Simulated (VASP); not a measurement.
A run of VASP 6.6.1 is set up as follows.

The input INCAR:

```
PREC = Accurate
ENCUT = 500
EDIFF = 1E-6
ISMEAR = -1
SIGMA = 0.1
LREAL = False
LASPH = True
NELM = 120
ALGO = Normal
ISIF = 2
LWAVE = False
LCHARG = True
GGA = RP
LELF = True
LVHAR = True
NBANDS = 14
GGA_COMPAT = False
```

File KPOINTS:

```
Automatic mesh
0
Gamma
  23 23 23
```

File POSCAR:

```
Rh
1.0
    0.0000000000      1.9018833100      1.9018833100
    1.9018833100      0.0000000000      1.9018833100
    1.9018833100      1.9018833100      0.0000000000
Rh
1
Direct
    0.0000000000      0.0000000000      0.0000000000
```

Potentials or basis: VASP PAW PBE potentials, release 64 (Rh_pv).

Run with:

```bash
$ cat potpaw_PBE.64/Rh_pv/POTCAR > POTCAR
$ mpirun -np 1 vasp_std > vasp.out
```

**Question.** What does it give for the pressure?

**Answer.** 10.9 GPa.

**Question.** Predict the band gap on the k mesh.

**Answer.** Zero (an odd number of electrons rules out a gap without spin polarisation).

Caveat: the cell stands under pressure; the PAW data sets were made with another functional, which shifts forces and pressure a little.

Timing: the RPBE single point behind this took 39 s of wall time on one MPI rank of Intel Xeon (Emerald Rapids). The host was shared with other jobs, which can slow a run.
